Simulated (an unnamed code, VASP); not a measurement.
# InSb in VASP and in the unnamed code

```xyz
2
Lattice="0.0000 3.3838 3.3174 3.3838 0.0000 3.3174 3.3838 3.3838 0.0000" Properties=species:S:1:pos:R:3 pbc="T T T"
In    0.0000    0.0000    0.0000
Sb    5.0757    5.0757    4.9761
```

Change from the starting cell: strain +0.0200 x Voigt [1, 1, 0, 0, 0, 0], atoms carried along.

Alike in both runs: task single point; functional PBE; k mesh 16 × 16 × 16; occupations gaussian, width 0.15 eV; no spin polarisation.

|  | VASP | unnamed code |
| --- | --- | --- |
| version | VASP 6.6.1 | unnamed code |
| potentials or method | VASP PAW PBE potentials, release 64 (In_d, Sb) | scalar-relativistic, plane waves, PAW |
| plane-wave cutoff (eV) | 520 | 420 |
| valence electrons in the cell | 18 | 28 |

```tsv
	VASP	unnamed code	unnamed code less VASP
pressure (GPa)	-1.3	-1.3	+0.02
traceless stress, the component that is largest in VASP (GPa)	0.34	0.34	-0.001
```

VASP's potentials hold 18 valence electrons a cell and the unnamed code's 28, so a difference there can come from the potentials and not from the codes.

Spin-orbit coupling is off throughout.

Time and hardware:

|  | VASP | unnamed code |
| --- | --- | --- |
| wall time | not given | 51 s |
| run on | 1 core | 1 thread |
| processor | AMD EPYC 7R13 (Zen 3) | Arm Neoverse V1 |
| launch command | `mpirun -np 1 vasp_std > vasp.out` | `dft run input.yaml --threads 1 --pin off --max-ram 2560MiB --backend cpu --events-out ev --progress --plain --runs-dir out` |

Each run was timed once on a host shared with other jobs, which can slow it. A run may also have computed things that aren't shown. The unnamed code was a development build. These times show the scale of the cost.
